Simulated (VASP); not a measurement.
Input of a VASP 6.6.1 run:

Contents of INCAR:

```
SYSTEM = Rb2ZrH4
ALGO = Normal
EDIFF = 1E-6
ENCUT = 500
GGA = PE
GGA_COMPAT = .False.
ISIF = 2
ISMEAR = 0
LASPH = .True.
LCHARG = .False.
LREAL = .False.
LWAVE = .False.
NBANDS = 26
NELM = 120
PREC = Accurate
SIGMA = 0.15
```

File KPOINTS:

```
k-points
0
Gamma
  3 3 3
  0 0 0
```

The input POSCAR:

```
Rb2ZrH4
1.0
   -3.1134638786      3.1134638786      5.5215852928
    3.1134638786     -3.1134638786      5.5215852928
    3.1134638786      3.1134638786     -5.5215852928
Rb Zr H
2 1 4
Direct
    0.7500000000      0.2500000000      0.5000000000
    0.2500000000      0.7500000000      0.5000000000
    0.5000000000      0.5000000000      0.0000000000
    0.4771356194      0.7779304460      0.0000000000
    0.2220695540      0.2220695540      0.6992051734
    0.7779304460      0.4771356194      0.0000000000
    0.5228643806      0.5228643806      0.3007948266
```

Potentials or basis: VASP PAW PBE potentials, release 64 (Rb_sv, Zr_sv, H).

Launch:

```console
$ cat potpaw_PBE.64/Rb_sv/POTCAR potpaw_PBE.64/Zr_sv/POTCAR potpaw_PBE.64/H/POTCAR > POTCAR
$ mpirun -np 1 vasp_std > vasp.out
```

Q: What does it give for the pressure?

A: 0.2 GPa.

Q: What does it give for the largest force?

A: 0.024 eV/Å.

Stress tensor (GPa, compression positive):
```
0.26 0.00 0.00
0.00 0.26 0.00
0.00 0.00 0.04
```

Caveat: the k points lie up to 0.39 Å⁻¹ apart.

Cost: the PBE single point behind this (7 atoms in its input) took 2.1 min of wall time on one MPI rank of Intel Xeon 8481C. The host was shared, so the time is rough.
